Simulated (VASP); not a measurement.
Input of a VASP 6.6.1 run:

Contents of INCAR:

```
SYSTEM = BaTePbS
PREC     = Accurate       ! precision mode
ENCUT    = 400            ! plane-wave cutoff, eV
EDIFF    = 1E-6           ! SCF threshold, eV
ISMEAR   = 0              ! smearing method
SIGMA    = 0.03           ! smearing width, eV
LREAL    = .False.        ! projectors in reciprocal space
LASPH    = .True.         ! aspherical terms in the spheres
NELM     = 120            ! most SCF steps
ALGO     = Normal         ! electronic algorithm
ISIF     = 2              ! what is computed and relaxed
LWAVE    = .False.        ! write WAVECAR
LCHARG   = .False.        ! write CHGCAR
GGA      = PE             ! functional
NBANDS   = 86             ! bands
GGA_COMPAT= .False.
```

File KPOINTS:

```
Automatic mesh
0
Gamma
  6 6 1
  0 0 0
```

The input POSCAR:

```
BaTePbS
1.0
    4.5462682383      0.0000000000      0.0000000000
    0.0000000000      4.5462682383      0.0000000000
    0.0000000000      0.0000000000     25.9395558930
Pb Te Ba S
4 4 4 4
Direct
    0.0000000000      0.0000000000     -0.0045120442
    0.5000000000      0.5000000000      0.1312900619
    0.0000000000      0.0000000000      0.2499988350
    0.5000000000      0.5000000000      0.3858009412
    0.5000000000      0.5000000000      0.0055027701
    0.0000000000      0.0000000000      0.1244455587
    0.5000000000      0.5000000000      0.2568433383
    0.0000000000      0.0000000000      0.3757861268
    0.0000000000      0.0000000000      0.5069086356
    0.5000000000      0.5000000000      0.6289885728
    0.0000000000      0.0000000000      0.7523003241
    0.5000000000      0.5000000000      0.8743802613
    0.5000000000      0.5000000000      0.5061296007
    0.0000000000      0.0000000000      0.6294853346
    0.5000000000      0.5000000000      0.7518035624
    0.0000000000      0.0000000000      0.8751592962
```

Potentials or basis: VASP PAW PBE potentials, release 64 (Pb_d, Te, Ba_sv, S).

Launch:

```sh
$ cat potpaw_PBE.64/Pb_d/POTCAR potpaw_PBE.64/Te/POTCAR potpaw_PBE.64/Ba_sv/POTCAR potpaw_PBE.64/S/POTCAR > POTCAR
$ mpirun -np 1 vasp_std > vasp.out
```

(1) What does it give for the pressure?

(2) What does it give for the band gap on the k mesh?

(3) What does it give for the largest force?

Answers

(1) 1.4 GPa.

(2) 1.04 eV (least direct gap 1.24 eV).

(3) 0.046 eV/Å.

Caveat: spin-orbit coupling is left out, which moves the levels of the heavy elements.

Cost: the PBE single point behind this (16 atoms in its input) needed 7.8 min of wall time on one MPI rank of Intel Xeon (Emerald Rapids). The host was shared, so the time is rough.
